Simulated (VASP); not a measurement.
A run of VASP 6.6.1 is set up as follows.

Contents of INCAR:

```
PREC = Accurate
ENCUT = 520
EDIFF = 1E-6
ISMEAR = -1
SIGMA = 0.05
LREAL = Auto
LASPH = T
NELM = 150
ALGO = Normal
ISIF = 2
LWAVE = F
LCHARG = F
ISPIN = 2
MAGMOM = 0 0 0 0 0 0 0 0 0 0 0 0 0 0 0 0 0 0 0 0 0 0 0 0 0 0 0 0 0 0 0 0 0 0 0 0 0 0 0 0 0 0 0 0 0 0 0 0 0 0 0 0 0 0 0 0 0 0 0 0 0 0 0
LORBIT = 11
GGA = PE
NBANDS = 172
```

File KPOINTS:

```
Automatic mesh
0
Gamma
  1 1 1
```

Contents of POSCAR:

```
GaSi62
1.0
   10.8600000000      0.0000000000      0.0000000000
    0.0000000000     10.8600000000      0.0000000000
    0.0000000000      0.0000000000     10.8600000000
Si Ga
62 1
Direct
    0.5008735727      0.0014190608     -0.0007529466
    0.6257381215      0.1242618785      0.1261707182
    0.7485809392      0.2491264273     -0.0007529466
    0.8746044199      0.3750558011      0.1249441989
    0.7507539595     -0.0007539595      0.2513261510
    0.8762189687      0.1211919890      0.3788080110
   -0.0000705341      0.0023510129      0.0019585635
    0.1250858195      0.1266290055      0.1262451197
    0.2493273481      0.2513756906     -0.0006726519
    0.3747512891      0.3752487109      0.1247512891
    0.4986243094      0.5006726519     -0.0006726519
    0.6233709945      0.6249141805      0.1262451197
    0.7476489871      0.7500705341      0.0019585635
    0.8750504604      0.8749495396      0.1252048803
    0.2492470534      0.0014190608      0.2508735727
    0.3761707182      0.1242618785      0.3757381215
    0.4997195212      0.2502804788      0.2497195212
    0.6257381215      0.3738292818      0.3757381215
    0.7485809392      0.5007529466      0.2508735727
    0.8758674033      0.6264310313      0.3767990792
    0.5013261510     -0.0007539595      0.5007539595
    0.6288080110      0.1211919890      0.6262189687
    0.7507539595      0.2486738490      0.5007539595
    0.8750504604      0.3747951197      0.6250504604
    0.7560550645     -0.0060550645      0.7466892265
    0.8758674033      0.1232009208      0.8735689687
   -0.0014697974      0.5021796501     -0.0021796501
    0.1241302026      0.6258697974      0.1236829650
    0.2478203499      0.7514697974     -0.0021796501
    0.3749441989      0.8753955801      0.1249441989
   -0.0007668508      0.2494119705      0.2505880295
    0.1250858195      0.3737548803      0.3733709945
    0.2493273481      0.5006726519      0.2486243094
    0.3762451197      0.6249141805      0.3733709945
    0.5005880295      0.7507668508      0.2505880295
    0.6288080110      0.8737810313      0.3788080110
   -0.0033107735     -0.0060550645      0.5060550645
    0.1235689687      0.1232009208      0.6258674033
    0.2492470534      0.2491264273      0.4985809392
    0.3749441989      0.3750558011      0.6246044199
    0.5008735727      0.5007529466      0.4985809392
    0.6267990792      0.6264310313      0.6258674033
    0.7560550645      0.7533107735      0.5060550645
    0.2519585635      0.0023510129      0.7499294659
    0.3762451197      0.1266290055      0.8750858195
    0.5005880295      0.2494119705      0.7492331492
    0.6233709945      0.3737548803      0.8750858195
    0.7476489871      0.4980414365      0.7499294659
    0.8672168508      0.6252637201      0.8747362799
   -0.0002614180      0.7502614180      0.2498709024
    0.1235689687      0.8741325967      0.3767990792
   -0.0000705341      0.4980414365      0.4976489871
    0.1247362799      0.6252637201      0.6172168508
    0.2519585635      0.7500705341      0.4976489871
    0.3752048803      0.8749495396      0.6250504604
   -0.0002614180      0.2501290976      0.7497385820
    0.1241302026      0.3763170350      0.8741302026
    0.2478203499      0.5021796501      0.7485302026
    0.3736829650      0.6258697974      0.8741302026
    0.4998709024      0.7502614180      0.7497385820
    0.6267990792      0.8741325967      0.8735689687
    0.1247362799      0.8827831492      0.8747362799
    0.9994233886      0.7505766114      0.7494233886
```

Potentials or basis: VASP PAW PBE potentials, release 64 (Si, Ga_d).

Run with:

```console
$ cat potpaw_PBE.64/Si/POTCAR potpaw_PBE.64/Ga_d/POTCAR > POTCAR
$ mpirun -np 1 vasp_gam > vasp.out
```

Q: What does it give for the largest force?

A: 0.023 eV/Å.

Q: What does it give for the band gap on the k mesh?

A: 0.83 eV.

Forces in eV/Å, atoms in the order of the input:
```
Si   0.003 -0.009 -0.001
Si   0.000  0.000  0.003
Si   0.009 -0.003 -0.001
Si  -0.001  0.001 -0.001
Si  -0.002  0.002 -0.002
Si  -0.007  0.013 -0.013
Si  -0.004  0.003  0.004
Si   0.004  0.002 -0.004
Si   0.001 -0.004  0.001
Si   0.002 -0.002  0.002
Si   0.004 -0.001  0.001
Si  -0.002 -0.004 -0.004
Si  -0.003  0.004  0.004
Si  -0.002  0.002 -0.003
Si  -0.001 -0.009  0.003
Si   0.003  0.000  0.000
Si  -0.002  0.002 -0.002
Si   0.000 -0.003  0.000
Si   0.009  0.001  0.003
Si   0.001 -0.008 -0.010
Si  -0.002  0.002 -0.002
Si  -0.013  0.013 -0.007
Si  -0.002  0.002 -0.002
Si  -0.002  0.003 -0.002
Si   0.010 -0.010 -0.005
Si   0.001  0.010  0.008
Si  -0.001  0.003 -0.003
Si   0.000  0.000  0.003
Si  -0.003  0.001 -0.003
Si  -0.001  0.001 -0.001
Si  -0.003 -0.006  0.006
Si   0.004  0.004 -0.002
Si   0.001 -0.001  0.004
Si  -0.004 -0.004 -0.002
Si   0.006  0.003  0.006
Si  -0.013  0.007 -0.013
Si  -0.005 -0.010  0.010
Si   0.008  0.010  0.001
Si  -0.001 -0.003  0.009
Si  -0.001  0.001 -0.001
Si   0.003  0.001  0.009
Si  -0.010 -0.008  0.001
Si   0.010  0.005  0.010
Si   0.004  0.003 -0.004
Si  -0.004  0.002  0.004
Si   0.006 -0.006 -0.003
Si  -0.002  0.004  0.004
Si  -0.003 -0.004 -0.004
Si   0.010 -0.006  0.006
Si  -0.001  0.001 -0.003
Si   0.008 -0.001 -0.010
Si  -0.004 -0.004 -0.003
Si   0.006 -0.006  0.010
Si   0.004  0.004 -0.003
Si  -0.003  0.002 -0.002
Si  -0.001  0.003 -0.001
Si   0.000 -0.003  0.000
Si  -0.003  0.003 -0.001
Si   0.003  0.000  0.000
Si  -0.003  0.001 -0.001
Si  -0.010 -0.001  0.008
Si   0.006 -0.010  0.006
Ga  -0.013  0.013 -0.013
```

Caveat: the k points lie up to 0.58 Å⁻¹ apart; no moment was typed at the start, so none could form.

Cost: the PBE single point behind this (63 atoms in its input) took 19 min of wall time on one MPI rank of Intel Xeon 8481C. The host was shared, so the time is rough.
